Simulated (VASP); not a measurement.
# LaFe2O (P4/mmm) in VASP: notebook, part 2 of 2

VASP 6.6.1.

## (3) Single point, PBE, collinear spin, ferromagnetic start

This run uses another cell than the first one, of 15.45 Å³/atom.

Input file INCAR:

```
SYSTEM = LaFe2O
  ALGO = Normal
  EDIFF = 1E-6
  ENCUT = 600
  GGA = PE
  GGA_COMPAT = .False.
  ISIF = 2
  ISMEAR = 0
  ISPIN = 2
  LASPH = .True.
  LCHARG = .False.
  LMAXMIX = 6
  LORBIT = 11
  LREAL = .False.
  LWAVE = .False.
  MAGMOM = 0 4 4 0
  NBANDS = 28
  NELM = 200
  PREC = Accurate
  SIGMA = 0.1
```

Input file KPOINTS:

```
k-points
0
Gamma
  6 6 4
  0 0 0
```

Input file POSCAR:

```
LaFe2O
1.0
    2.8446221942      0.0000000000      0.0000000000
    0.0000000000      2.8446221942      0.0000000000
    0.0000000000      0.0000000000      7.6356933539
La Fe O
1 2 1
Direct
    0.0000000000      0.0000000000      0.0000000000
    0.5000000000      0.5000000000      0.3413107289
    0.5000000000      0.5000000000      0.6586892711
    0.0000000000      0.0000000000      0.5000000000
```

Potentials or basis: VASP PAW PBE potentials, release 64 (La, Fe, O).

Run with:

```console
> cat potpaw_PBE.64/La/POTCAR potpaw_PBE.64/Fe/POTCAR potpaw_PBE.64/O/POTCAR > POTCAR
> mpirun -np 1 vasp_std > vasp.out
```

OUTCAR:

```text
SYSTEM = LaFe2O
   EDIFF = 1E-6
   ENCUT = 600
   GGA = PE
   ISIF = 2
   ISMEAR = 0
   ISPIN = 2
   LASPH = .True.
   LORBIT = 11
   LREAL = .False.
   NELM = 200
   PREC = Accurate

 ion  position               nearest neighbor table
   1  0.000  0.000  0.000-   2 3.29   3 3.29   2 3.29   3 3.29   2 3.29   3 3.29   2 3.29   3 3.29

   2  0.500  0.500  0.341-   4 2.35   4 2.35   4 2.35   4 2.35   3 2.42   1 3.29   1 3.29   1 3.29
                             1 3.29
   3  0.500  0.500  0.659-   4 2.35   4 2.35   4 2.35   4 2.35   2 2.42   1 3.29   1 3.29   1 3.29
                             1 3.29
   4  0.000  0.000  0.500-   2 2.35   3 2.35   2 2.35   3 2.35   2 2.35   3 2.35   2 2.35   3 2.35

  LATTYP: Found a simple tetragonal cell.
 ALAT       =     2.8446221942
 C/A-ratio  =     2.6842557052

  Lattice vectors:

 A1 = (   2.8446221942,   0.0000000000,   0.0000000000)
 A2 = (   0.0000000000,   2.8446221942,   0.0000000000)
 A3 = (   0.0000000000,   0.0000000000,   7.6356933539)

Analysis of symmetry for initial positions (statically):
=====================================================================
 Subroutine PRICEL returns:
 Original cell was already a primitive cell.

 Routine SETGRP: Setting up the symmetry group for a
 simple tetragonal supercell.

 Subroutine GETGRP returns: Found 16 space group operations
 (whereof 16 operations were pure point group operations)
 out of a pool of 16 trial point group operations.

The static configuration has the point symmetry D_4h.

Analysis of symmetry for dynamics (positions and initial velocities):
=====================================================================
 Subroutine PRICEL returns:
 Original cell was already a primitive cell.

 Routine SETGRP: Setting up the symmetry group for a
 simple tetragonal supercell.

[... 170 lines left out ...]

 E-fermi :   7.5497     XC(G=0): -11.5227

 val. band max:        7.5382333030   @ k =   0.3333   0.3333   0.0000
 cond. band min:       7.5586126092   @ k =   0.0000   0.0000   0.2500
 fundamental gap:      0.0203793062
 Fermi energy:         7.5497432595

 spin component 1

 k-point     1 :       0.0000    0.0000    0.0000
  band No.  band energies     occupation
      1     -25.4619      1.00000
      2     -11.6995      1.00000
      3      -9.0313      1.00000
      4      -6.1933      1.00000
      5      -6.1933      1.00000
      6       1.0421      1.00000
[... 733 lines left out ...]
     27      11.2180      0.00000
     28      11.2790      0.00000

 [... further k-points ...]

 spin component 2

 k-point     1 :       0.0000    0.0000    0.0000
  band No.  band energies     occupation
      1     -25.5001      1.00000
      2     -11.2934      1.00000
      3      -9.1729      1.00000
      4      -6.2314      1.00000
      5      -6.2314      1.00000
      6       1.5949      1.00000
[... 733 lines left out ...]
     27      11.5098      0.00000
     28      11.7113      0.00000

 [... further k-points ...]

------------------------ aborting loop because EDIFF is reached ----------------------------------------

  FORCE on cell =-STRESS in cart. coord.  units (eV):
  Direction    XX          YY          ZZ          XY          YZ          ZX
  --------------------------------------------------------------------------------------
  -------------------------------------------------------------------------------------
  Total       -0.0624131     -0.0624131     -0.0590861      0.0000000     -0.0000000      0.0000000
  in kB       -1.6184100     -1.6184100     -1.5321383      0.0000000     -0.0000000      0.0000000
  external PRESSURE =      -1.5896528 kB  Pullay stress =       0.0000000 kB

 VOLUME and BASIS-vectors are now :
 -----------------------------------------------------------------------------
  energy-cutoff  :      600.00
  volume of cell :       61.79
      direct lattice vectors                 reciprocal lattice vectors
     2.844622194  0.000000000  0.000000000     0.351540532  0.000000000  0.000000000
     0.000000000  2.844622194  0.000000000     0.000000000  0.351540532  0.000000000
     0.000000000  0.000000000  7.635693354     0.000000000  0.000000000  0.130963876

 POSITION                                       TOTAL-FORCE (eV/Angst)
 -----------------------------------------------------------------------------------
      0.00000      0.00000      0.00000        -0.000000      0.000000      0.000000
      1.42231      1.42231      2.60614         0.000000      0.000000      0.008498
      1.42231      1.42231      5.02955        -0.000000     -0.000000     -0.008498
      0.00000      0.00000      3.81785        -0.000000      0.000000      0.000000
 -----------------------------------------------------------------------------------
    total drift:                                0.000000     -0.000000      0.000000

  FREE ENERGIE OF THE ION-ELECTRON SYSTEM (eV)
  ---------------------------------------------------
  free  energy   TOTEN  =       -25.8050891521 eV

  energy  without entropy=      -25.7825513051  energy(sigma->0) =      -25.79382023

 total charge

# of ion       s       p       d       f       tot
--------------------------------------------------
    1        2.025   5.545   1.260   0.274   9.104
    2        0.362   0.303   6.100   0.000   6.765
    3        0.362   0.303   6.100   0.000   6.765
    4        1.576   3.298   0.000   0.000   4.874
--------------------------------------------------
tot          4.325   9.449  13.460   0.274  27.509

 magnetization (x)

# of ion       s       p       d       f       tot
--------------------------------------------------
    1       -0.009  -0.005  -0.071  -0.012  -0.097
    2        0.012   0.003   3.080   0.000   3.095
    3        0.012   0.003   3.080   0.000   3.095
    4        0.024   0.201   0.000   0.000   0.225
--------------------------------------------------
tot          0.038   0.203   6.088  -0.012   6.318
```

OSZICAR:

```text
N       E                     dE             d eps       ncg     rms          rms(c)
DAV:   1     0.267594502940E+03    0.26759E+03   -0.14144E+04  3680   0.199E+03
DAV:   2     0.955354024954E+01   -0.25804E+03   -0.23652E+03  3712   0.323E+02
[... 22 lines left out ...]
DAV:  25    -0.258051105937E+02    0.15276E-03   -0.13002E-03  6040   0.216E-01    0.139E-01
DAV:  26    -0.258050698948E+02    0.40699E-04   -0.27481E-04  5028   0.168E-01    0.101E-01
DAV:  27    -0.258050863411E+02   -0.16446E-04   -0.52363E-05  6124   0.457E-02    0.893E-02
DAV:  28    -0.258050856802E+02    0.66088E-06   -0.53917E-05  5096   0.754E-02    0.625E-02
DAV:  29    -0.258050888919E+02   -0.32117E-05   -0.13203E-05  5416   0.286E-02    0.327E-02
DAV:  30    -0.258050891521E+02   -0.26023E-06   -0.81580E-07  2860   0.721E-03
   1 F= -.25805089E+02 E0= -.25793820E+02  d E =-.225378E-01  mag=     6.3210
```

stdout:

```text
POSCAR found type information on POSCAR LaFeO
 POSCAR found :  3 types and       4 ions
 scaLAPACK will be used
 LDA part: xc-table for (Slater+PW92), standard interpolation
 POSCAR, INCAR and KPOINTS ok, starting setup
 FFT: planning ... GRIDC
 FFT: planning ... GRID_SOFT
 FFT: planning ... GRID
 WAVECAR not read
 entering main loop
```

Run time: 6.7 min. Hardware: 1 thread of Oxide Virtual Turin-like, shared host; peak memory 0.27 GiB.

Results:

```yaml
Free_energy: -25.8051 eV
Pressure: -0.2 GPa
Largest_force: 0.008 eV/Å
Net_moment: 6.32 μB per cell
Site_moments: La -0.10; Fe +3.10; O +0.23 μB
Valence_electrons_inside_the_program's_atomic_spheres: La 9.10; Fe 6.76; O 4.87
```

Forces on the atoms (eV/Å):
```
La   0.000  0.000  0.000
Fe   0.000  0.000  0.008
Fe   0.000  0.000 -0.008
O    0.000  0.000  0.000
```

Levels at points of the mesh, in eV from the Fermi level:
Spin up:
| k point | band 16 | band 17 | band 18 | band 19 | band 20 | band 21 | band 22 | band 23 | band 24 | band 25 |
| --- | --- | --- | --- | --- | --- | --- | --- | --- | --- | --- |
| (0.00, 0.00, 0.00) | -2.07 | -1.44 | -1.35 | -1.35 | -1.29 | -0.29 | 0.61 | 2.21 | 2.54 | 2.73 |
| (0.50, 0.00, 0.00) | -2.00 | -1.87 | -0.94 | -0.80 | 0.94 | 1.04 | 1.22 | 1.85 | 2.55 | 3.23 |
| (0.50, 0.50, 0.00) | -1.65 | -1.42 | -1.36 | -0.77 | 0.81 | 0.81 | 1.75 | 2.61 | 2.61 | 3.45 |
| (0.00, 0.00, 0.50) | -2.04 | -2.03 | -1.37 | -1.37 | -1.28 | -0.69 | -0.08 | 2.21 | 2.41 | 2.96 |
| (0.50, 0.00, 0.50) | -2.00 | -1.64 | -1.13 | -0.94 | 0.90 | 0.98 | 1.76 | 2.54 | 2.62 | 2.96 |
| (0.50, 0.50, 0.50) | -1.42 | -1.36 | -1.14 | -0.78 | 1.25 | 1.25 | 1.70 | 2.47 | 2.47 | 3.41 |
Spin down:
```tsv
k point	band 9	band 10	band 11	band 12	band 13	band 14	band 15	band 16	band 17	band 18
(0.00, 0.00, 0.00)	-3.13	-1.76	-1.59	-1.03	-0.99	-0.08	0.57	1.19	1.19	1.19
(0.50, 0.00, 0.00)	-2.94	-1.35	-1.03	-0.65	0.04	0.06	0.45	0.88	0.89	1.31
(0.50, 0.50, 0.00)	-4.04	-1.11	-1.11	-0.71	-0.17	0.28	0.28	0.53	1.33	1.40
(0.00, 0.00, 0.50)	-1.82	-1.72	-1.63	-1.41	-1.24	-0.73	-0.28	1.16	1.16	1.25
(0.50, 0.00, 0.50)	-2.63	-1.23	-0.97	-0.84	-0.54	0.46	0.46	0.90	0.91	1.09
(0.50, 0.50, 0.50)	-3.97	-1.25	-1.13	-1.13	0.11	0.22	0.22	1.33	1.40	1.56
```

Caveat: the k points lie up to 0.37 Å⁻¹ apart; spin-orbit coupling is left out, which moves the levels of the heavy elements; the run started ferromagnetic, and an antiferromagnetic order may lie lower in energy.
